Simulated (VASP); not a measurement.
TaVN2, 4 atoms in the cell. The structure is tetragonal, space group P4/mmm (No. 123). The conventional cell has a = 3.063 Å, b = 3.063 Å, c = 4.282 Å, α = 90.00°, β = 90.00°, γ = 90.00°. Ta (site symmetry 4/mmm) has 6 N at 2.14 to 2.17 Å within 2.8 Å. Within 2.8 Å of V (site symmetry 4/mmm) lie 6 N at 2.14 to 2.17 Å. Within 2.8 Å of N (site symmetry 4/mmm) lie 2 V at 2.14 Å and 4 Ta at 2.17 Å. N (site symmetry 4/mmm) has 2 Ta at 2.14 Å and 4 V at 2.17 Å within 2.8 Å. 

* Program: VASP 6.6.1
* Task: single point
* Functional: r2SCAN
* Potentials or basis: VASP PAW PBE potentials, release 64 (Ta_pv, V_sv, N)
* Cutoff: 520 eV
* k mesh: 9 × 9 × 6
* Occupations: fermi-dirac, width 0.05 eV
* Spin: collinear spin, ferromagnetic start
* Starting moments: [0.0, 2.0, 0.0, 0.0] μB
* Dipole correction: no
* Further INCAR settings: ALGO = Normal; EDIFF = 1e-07; NBANDS = 29

Potentials or basis: VASP PAW PBE potentials, release 64 (Ta_pv, V_sv, N).

Launch:

```console
$ cat potpaw_PBE.64/Ta_pv/POTCAR potpaw_PBE.64/V_sv/POTCAR potpaw_PBE.64/N/POTCAR > POTCAR
$ cp INCAR.step1 INCAR
$ mpirun -np 1 vasp_std > vasp.out
$ cp INCAR.step2 INCAR
$ mpirun -np 1 vasp_std > vasp.out
```

Hardware: 1 thread of Intel(R) Xeon(R) Platinum 8488C (Sapphire Rapids) (shared host).

Estimate the wall time of this run.

It took 5.5 min on 1 thread of Intel(R) Xeon(R) Platinum 8488C (Sapphire Rapids), with other jobs on the host, peak memory 0.25 GiB. Counts: k points 60.
